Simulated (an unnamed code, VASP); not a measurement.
**WSe2: VASP beside the unnamed code**

INCAR

```
SYSTEM = WSe2
PREC = Accurate ; ENCUT = 520
EDIFF = 1E-6 ; ISMEAR = 0
SIGMA = 0.05 ; LREAL = .FALSE.
LASPH = .TRUE. ; NELM = 80
ALGO = Normal ; ISIF = 2
LWAVE = .FALSE. ; LCHARG = .FALSE.
GGA = PE ; NBANDS = 35
```

File KPOINTS:

```
regular mesh
0
G
  9 9 2
  0 0 0
```

Contents of POSCAR:

```
WSe2
1.0
   -3.3206937274      0.0000000000      0.0000000000
   -1.6603468637     -2.8758051261      0.0000000000
   -0.8303394665     -0.4793967145     15.2573262715
W Se
2 4
Direct
    0.3241648333      0.3241648333      0.0550000000
    0.5741481667      0.5741481667      0.5550000000
    0.2591485121      0.2591485121      0.4450199235
    0.5091318454      0.5091318454      0.9450199235
    0.2224811546      0.2224811546      0.6649800765
    0.6391644879      0.6391644879      0.1649800765
```

Input for the unnamed code:

```yaml
crystal:
  lattice:
    - [-3.3206937274, 0.0, 0.0]
    - [-1.6603468637, -2.8758051261, 0.0]
    - [-0.8303394665, -0.4793967145, 15.2573262715]
  atoms:
    - { symbol: W, position: [0.3241648333, 0.3241648333, 0.055] }
    - { symbol: W, position: [0.5741481667, 0.5741481667, 0.555] }
    - { symbol: Se, position: [0.2591485121, 0.2591485121, 0.4450199235] }
    - { symbol: Se, position: [0.5091318454, 0.5091318454, 0.9450199235] }
    - { symbol: Se, position: [0.2224811546, 0.2224811546, 0.6649800765] }
    - { symbol: Se, position: [0.6391644879, 0.6391644879, 0.1649800765] }
basis:
  ecutwfc: 420
kpoints:
  mp_grid: { grid: [9, 9, 2] }
hamiltonian:
  xc: pbe
scf:
  occupations: { method: gaussian, width: 0.05 }
output:
  forces: true
  stress: true
  eigenvalues: true
```

Alike in both runs: task single point; functional PBE; k mesh 9 × 9 × 2; occupations gaussian, width 0.05 eV; no spin polarisation.

|  | VASP | unnamed code |
| --- | --- | --- |
| version | VASP 6.6.1 | unnamed code |
| potentials or method | VASP PAW PBE potentials, release 64 (W_sv, Se) | scalar-relativistic, plane waves, PAW |
| plane-wave cutoff (eV) | 520 | 420 |
| valence electrons in the cell | 52 | 92 |

|  | VASP | unnamed code | unnamed code less VASP |
| --- | --- | --- | --- |
| gap on the k mesh at the Fermi level (eV) | 0.10 | 0.10 | -0.001 |
| least direct gap on the mesh (eV) | 0.60 | 0.60 | -0.001 |
| pressure (GPa) | 13.8 | 13.5 | -0.32 |
| traceless stress, the component that is largest in VASP (GPa) | 16.37 | 16.27 | -0.100 |
| rms of the force components (eV/Å) | 5.965 | 5.925 | -0.0398 |

Atom by atom the forces differ by 0.045 eV/Å (rms over components). VASP's potentials hold 52 valence electrons a cell and the unnamed code's 92, so a difference there can come from the potentials and not from the codes.

Neither program's run includes spin-orbit coupling.

Time and hardware:

- unnamed code: 19 s of wall time on 2 threads of an Intel Xeon at 2.7 GHz, started by `dft run input.yaml --threads 2 --pin off --max-ram 5120MiB --backend cpu --events-out ev --progress --plain --runs-dir out`.

Each time is that of a single run on a host shared with other jobs, which can slow it. A time includes anything else that the run computed. The unnamed code was a development build.
